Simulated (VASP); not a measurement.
# SnTe (Fm-3m) in VASP: single point with HSE06

Aim: the single point of SnTe with HSE06.

All numbers are computed with VASP 6.6.1; they aren't measurements. Logs are shortened: lines on timing, memory, paths and dates and some standing lists are left out, and cuts for length are marked.

### Step 1. The cell of the first run

The structure is cubic, space group Fm-3m (No. 225). Conventional cell: a = 6.042 Å, b = 6.042 Å, c = 6.042 Å, α = 90.00°, β = 90.00°, γ = 90.00°. Sn (site symmetry m-3m) has 6 Te at 3.02 Å within 4.0 Å. Within 4.0 Å of Te (site symmetry m-3m) lie 6 Sn at 3.02 Å.

### Step 2. Single point, HSE06 (strain -5.3%)

The input, POSCAR:

```
SnTe
1.0
    0.0000000000      3.0209336987      3.0209336987
    3.0209336987      0.0000000000      3.0209336987
    3.0209336987      3.0209336987      0.0000000000
Sn Te
1 1
Direct
    0.0000000000      0.0000000000      0.0000000000
    0.5000000000      0.5000000000      0.5000000000
```

The input, INCAR.step1:

```
ALGO     = Normal         # electronic algorithm
EDIFF    = 1E-5           # SCF threshold, eV
ENCUT    = 520            # plane-wave cutoff, eV
GGA      = PE             # functional
ISIF     = 2              # what is computed and relaxed
ISMEAR   = 0              # smearing method
LASPH    = True           # aspherical terms in the spheres
LREAL    = False          # projectors in reciprocal space
LWAVE    = True           # write WAVECAR
NBANDS   = 17             # bands
NELM     = 60             # most SCF steps
PREC     = Accurate       # precision mode
SIGMA    = 0.01           # smearing width, eV
```

The input, INCAR.step2:

```
ALGO     = Normal         # electronic algorithm
EDIFF    = 1E-7           # SCF threshold, eV
ENCUT    = 520            # plane-wave cutoff, eV
GGA      = PE             # functional
HFSCREEN = 0.2079         # screening, 1/A
ISIF     = 2              # what is computed and relaxed
ISMEAR   = 0              # smearing method
ISTART   = 1            
LASPH    = True           # aspherical terms in the spheres
LCHARG   = True           # write CHGCAR
LELF     = True           # ELF
LHFCALC  = True           # exact exchange
LREAL    = False          # projectors in reciprocal space
LVHAR    = True         
LWAVE    = False          # write WAVECAR
NBANDS   = 17             # bands
NELM     = 60             # most SCF steps
PREC     = Accurate       # precision mode
PRECFOCK = Normal       
SIGMA    = 0.01           # smearing width, eV
```

The input, KPOINTS:

```
k-points
0
Gamma
  6 6 6
```

Potentials or basis: VASP PAW PBE potentials, release 64 (Sn_d, Te).

Started as:

```
> cat potpaw_PBE.64/Sn_d/POTCAR potpaw_PBE.64/Te/POTCAR > POTCAR
> cp INCAR.step1 INCAR
> mpirun -np 1 vasp_std > vasp.out
> cp INCAR.step2 INCAR
> mpirun -np 1 vasp_std > vasp.out
```

OUTCAR:

```text
EDIFF = 1E-7
   ENCUT = 520
   GGA = PE
   HFSCREEN = 0.2079
   ISIF = 2
   ISMEAR = 0
   ISTART = 1
   LASPH = True
   LHFCALC = True
   LREAL = False
   NELM = 60
   PREC = Accurate
   PRECFOCK = Normal

 ion  position               nearest neighbor table
   1  0.000  0.000  0.000-   2 3.02   2 3.02   2 3.02   2 3.02   2 3.02   2 3.02
   2  0.500  0.500  0.500-   1 3.02   1 3.02   1 3.02   1 3.02   1 3.02   1 3.02

  LATTYP: Found a face centered cubic cell.
 ALAT       =     6.0418673974

  Lattice vectors:

 A1 = (   0.0000000000,   3.0209336987,   3.0209336987)
 A2 = (   3.0209336987,   0.0000000000,   3.0209336987)
 A3 = (   3.0209336987,   3.0209336987,   0.0000000000)

Analysis of symmetry for initial positions (statically):
=====================================================================
 Subroutine PRICEL returns:
 Original cell was already a primitive cell.

 Routine SETGRP: Setting up the symmetry group for a
 face centered cubic supercell.

 Subroutine GETGRP returns: Found 48 space group operations
 (whereof 48 operations were pure point group operations)
 out of a pool of 48 trial point group operations.

The static configuration has the point symmetry O_h .

Analysis of symmetry for dynamics (positions and initial velocities):
=====================================================================
 Subroutine PRICEL returns:
 Original cell was already a primitive cell.

 Routine SETGRP: Setting up the symmetry group for a
 face centered cubic supercell.

 Subroutine GETGRP returns: Found 48 space group operations
 (whereof 48 operations were pure point group operations)
 out of a pool of 48 trial point group operations.

The dynamic configuration has the point symmetry O_h .

 Subroutine INISYM returns: Found 48 space group operations
 (whereof 48 operations are pure point group operations),
 and found     1 'primitive' translations

----------------------------------------------------------------------------------------

                                     Primitive cell

  volume of cell :      55.1383

  direct lattice vectors                    reciprocal lattice vectors
     0.000000000  3.020933699  3.020933699    -0.165511742  0.165511742  0.165511742
     3.020933699  0.000000000  3.020933699     0.165511742 -0.165511742  0.165511742
     3.020933699  3.020933699  0.000000000     0.165511742  0.165511742 -0.165511742

  length of vectors
     4.272245408  4.272245408  4.272245408     0.286674747  0.286674747  0.286674747

  position of ions in fractional coordinates (direct lattice)
     0.000000000  0.000000000  0.000000000
     0.500000000  0.500000000  0.500000000

  ion indices of the primitive-cell ions
   primitive index   ion index
                 1           1
                 2           2

----------------------------------------------------------------------------------------

 KPOINTS: k-points

Automatic generation of k-mesh.
 Grid dimensions read from file:
 generate k-points for:    6    6    6

 Generating k-lattice:

  Cartesian coordinates                     Fractional coordinates (reciprocal lattice)
    -0.027585290  0.027585290  0.027585290     0.166666667  0.000000000  0.000000000
     0.027585290 -0.027585290  0.027585290     0.000000000  0.166666667  0.000000000
     0.027585290  0.027585290 -0.027585290     0.000000000  0.000000000  0.166666667

  Length of vectors
     0.047779125  0.047779125  0.047779125

  Shift w.r.t. Gamma in fractional coordinates (k-lattice)
     0.000000000  0.000000000  0.000000000

 Subroutine IBZKPT returns following result:
 ===========================================

 Found     16 irreducible k-points:

 Following reciprocal coordinates:
            Coordinates               Weight
  0.000000  0.000000  0.000000      1.000000
  0.166667  0.000000  0.000000      8.000000
  0.333333  0.000000  0.000000      8.000000
  0.500000  0.000000  0.000000      4.000000
  0.166667  0.166667  0.000000      6.000000
  0.333333  0.166667  0.000000     24.000000
[... 8 lines left out ...]
 -0.333333  0.333333  0.166667     24.000000
 -0.333333  0.500000  0.166667     12.000000
   k-points           NKPTS =     16   k-points in BZ     NKDIM =    216   number of bands    NBANDS=     17
   number of dos      NEDOS =    301   number of ions     NIONS =      2
   total plane-waves  NPLWV =  32768
   dimension x,y,z NGX =    32 NGY =   32 NGZ =   32
   dimension x,y,z NGXF=    64 NGYF=   64 NGZF=   64
   ions per type =               1   1
   NGX,Y,Z   is equivalent  to a cutoff of  12.45, 12.45, 12.45 a.u.
   NGXF,Y,Z  is equivalent  to a cutoff of  24.90, 24.90, 24.90 a.u.
 SYSTEM =  unknown system
   PREC   = accura    normal or accurate (medium, high low for compatibility)
   ISTART =      1    job   : 0-new  1-cont  2-samecut
   ICHARG =      0    charge: 1-file 2-atom 10-const
   ISPIN  =      1    spin polarized calculation?
   LNONCOLLINEAR =      F non collinear calculations
   LSORBIT =      F    spin-orbit coupling
   LASPH  =      T    aspherical Exc in radial PAW
   ENCUT  =  520.0 eV  38.22 Ry    6.18 a.u.   7.94  7.94  7.94*2*pi/ulx,y,z
   NELM   =     60;   NELMIN=  2; NELMDL=  0     # of ELM steps
   EDIFF  = 0.1E-06   stopping-criterion for ELM
   LREAL  =      F    real-space projection
   EDIFFG = 0.1E-05   stopping-criterion for IOM
   NSW    =      0    number of steps for IOM
   IBRION =     -1    ionic relax: 0-MD 1-quasi-New 2-CG
   NFREE  =      0    steps in history (QN), initial steepest desc. (CG)
   ISIF   =      2    stress and relaxation
   ISYM   =      3    0-nonsym 1-usesym 2-fastsym
   POTIM  = 0.5000    time-step for ionic-motion
   TEBEG  =    0.0;   TEEND  =   0.0 temperature during run
   PSTRESS=    0.0 pullay stress
   NELECT =      20.0000    total number of electrons
   NUPDOWN=      -1.0000    fix difference up-down
   EMIN   =  10.00;   EMAX   =-10.00  energy-range for DOS
   EFERMI =   0.00;   METHOD = LEGACY
   ISMEAR =     0;   SIGMA  =   0.01  broadening in eV -4-tet -1-fermi 0-gaus
   EFERMI_NEDOS =   21; number of points for ismear=-14 and -15
   IALGO  =     38    algorithm
   IMIX   =      1    mixing-type and parameters
     AMIX     =   0.40;   BMIX     =  1.00
     AMIX_MAG =   1.60;   BMIX_MAG =  1.00
  volume/ion in A,a.u.               =      27.57       186.05
  Fermi-wavevector in a.u.,A,eV,Ry     =   1.167527  2.206306 18.546367  1.363120
  Thomas-Fermi vector in A             =   2.304026
   LORBIT       =      0    0 simple, 1 ext, 2 COOP (PROOUT), +10 PAW based schemes
   GGA     = PE    functional components
   LHFCALC =     T    Hartree Fock is set to
   PRECFOCK=normal    Normal, Fast or Accurate (Low or Medium for compatibility)
   ENCUT4O =  -1.0   cutoff for four orbital integrals eV
   NKREDX  =     1    reduce k-point grid by
   NKREDY  =     1    reduce k-point grid by
   NKREDZ  =     1    reduce k-point grid by
   AEXX    =    0.2500 exact exchange contribution
   HFSCREEN=    0.2079 screening length (either q_TF or 0.3 A-1)
   HFSCREENC=   0.2079 screening length for correlation (either q_TF or 0.3 A-1)
   ENCUTFOCK=  -1.0 apply spherical cutoff to Coloumb kernel
   IVDW    =     0    specifies the selected vdW correction
   LEPSILON=     F    determine dielectric tensor
   LRPA    =     F    only Hartree local field effects (RPA)
 non-spin polarized calculation
 Gauss-broadening in eV      SIGMA  =   0.01
  energy-cutoff  :      520.00
  volume of cell :       55.14
 maximum number of plane-waves:      1524
  NGX = 24; NGY = 24; NGZ = 24

 number of electron      20.0000002 magnetization

 Free energy of the ion-electron system (eV)
  ---------------------------------------------------
  ext. energy  EPLUGINS =         0.00000000
  ---------------------------------------------------
  free energy    TOTEN  =        -8.80935720 eV

  energy without entropy =       -8.80935720  energy(sigma->0) =       -8.80935720

 E-fermi :   8.6598     XC(G=0):  -8.3707

 val. band max:        8.5984062589   @ k =   0.5000   0.0000   0.0000
 cond. band min:       8.8303236165   @ k =   0.5000   0.0000   0.0000
 fundamental gap:      0.2319173576
 Fermi energy:         8.6598280383

 k-point     1 :       0.0000    0.0000    0.0000
  band No.  band energies     occupation
      1     -15.8521      2.00000
      2     -15.8521      2.00000
      3     -15.8283      2.00000
      4     -15.8283      2.00000
      5     -15.8283      2.00000
      6      -6.8124      2.00000
[... 9 lines left out ...]
     16      13.4581      0.00000
     17      15.5081      0.00000

 k-point     2 :       0.1667    0.0000    0.0000
  band No.  band energies     occupation
      1     -15.8547      2.00000
      2     -15.8547      2.00000
      3     -15.8278      2.00000
      4     -15.8258      2.00000
      5     -15.8258      2.00000
      6      -6.5030      2.00000
[... 9 lines left out ...]
     16      14.1318      0.00000
     17      17.6096      0.00000

 k-point     3 :       0.3333    0.0000    0.0000
  band No.  band energies     occupation
      1     -15.8606      2.00000
      2     -15.8606      2.00000
      3     -15.8270      2.00000
      4     -15.8200      2.00000
      5     -15.8200      2.00000
      6      -5.6663      2.00000
[... 9 lines left out ...]
     16      15.9139      0.00000
     17      20.9253      0.00000

 k-point     4 :       0.5000    0.0000    0.0000
  band No.  band energies     occupation
      1     -15.8637      2.00000
      2     -15.8637      2.00000
      3     -15.8266      2.00000
      4     -15.8169      2.00000
      5     -15.8169      2.00000
      6      -4.9819      2.00000
[... 9 lines left out ...]
     16      18.2086      0.00000
     17      18.5222      0.00000
[... 183 lines left out ...]
      1     -15.8737      2.00000
      2     -15.8538      2.00000
      3     -15.8282      2.00000
      4     -15.8177      2.00000
      5     -15.8147      2.00000
      6      -5.0277      2.00000
[... 9 lines left out ...]
     16      17.6844      0.00000
     17      18.6033      0.00000

 k-point    15 :      -0.3333    0.3333    0.1667
  band No.  band energies     occupation
      1     -15.8744      2.00000
      2     -15.8566      2.00000
      3     -15.8233      2.00000
      4     -15.8215      2.00000
      5     -15.8121      2.00000
      6      -4.5281      2.00000
[... 9 lines left out ...]
     16      19.4094      0.00000
     17      19.5307      0.00000

 k-point    16 :      -0.3333    0.5000    0.1667
  band No.  band energies     occupation
      1     -15.8817      2.00000
      2     -15.8512      2.00000
      3     -15.8293      2.00000
      4     -15.8163      2.00000
      5     -15.8095      2.00000
      6      -4.3828      2.00000
[... 9 lines left out ...]
     16      19.9313      0.00000
     17      20.7865      0.00000

------------------------ aborting loop because EDIFF is reached ----------------------------------------

  FORCE on cell =-STRESS in cart. coord.  units (eV):
  Direction    XX          YY          ZZ          XY          YZ          ZX
  --------------------------------------------------------------------------------------
  -------------------------------------------------------------------------------------
  Total        3.1820524      3.1820524      3.1820524      0.0000000      0.0000000      0.0000000
  in kB       92.4622239     92.4622239     92.4622239      0.0000000      0.0000000      0.0000000
  external PRESSURE =      92.4622239 kB  Pullay stress =       0.0000000 kB

 VOLUME and BASIS-vectors are now :
 -----------------------------------------------------------------------------
  energy-cutoff  :      520.00
  volume of cell :       55.14
      direct lattice vectors                 reciprocal lattice vectors
     0.000000000  3.020933699  3.020933699    -0.165511742  0.165511742  0.165511742
     3.020933699  0.000000000  3.020933699     0.165511742 -0.165511742  0.165511742
     3.020933699  3.020933699  0.000000000     0.165511742  0.165511742 -0.165511742

 POSITION                                       TOTAL-FORCE (eV/Angst)
 -----------------------------------------------------------------------------------
      0.00000      0.00000      0.00000         0.000000     -0.000000     -0.000000
      3.02093      3.02093      3.02093        -0.000000      0.000000      0.000000
 -----------------------------------------------------------------------------------
    total drift:                               -0.000000     -0.000001     -0.000001

  FREE ENERGIE OF THE ION-ELECTRON SYSTEM (eV)
  ---------------------------------------------------
  free  energy   TOTEN  =        -8.8093571963 eV

  energy  without entropy=       -8.8093571963  energy(sigma->0) =       -8.80935720
```

It took 1.6 h on 1 thread of Intel Xeon Platinum 8259CL at 2.50GHz (Skylake/Cascade Lake), shared host; peak memory 0.31 GiB.

What came out:

```yaml
Free_energy: -8.8094 eV
Pressure: 9.2 GPa
Band_gap_on_the_k_mesh: 0.23 eV
```

Levels at points of the mesh, in eV from the valence-band top:
```csv
k point,band 6,band 7,band 8,band 9,band 10,band 11,band 12,band 13,band 14,band 15
"(0.00, 0.00, 0.00)",-15.41,-4.50,-2.98,-2.98,-2.98,4.12,4.12,4.12,4.86,4.86
"(0.50, 0.00, 0.00)",-13.58,-10.25,-2.58,-2.58,0.00,0.23,0.23,0.47,8.75,9.61
"(0.50, 0.50, 0.00)",-13.08,-7.46,-7.33,-5.08,-5.08,1.81,6.25,6.25,8.20,9.98
```

Caveat: the cell differs from its parent crystal (strain -5.3%); the cell stands under pressure; the PAW data sets were made with another functional, which shifts forces and pressure a little; spin-orbit coupling is left out, which moves the levels of the heavy elements. A k mesh can miss the band edges.
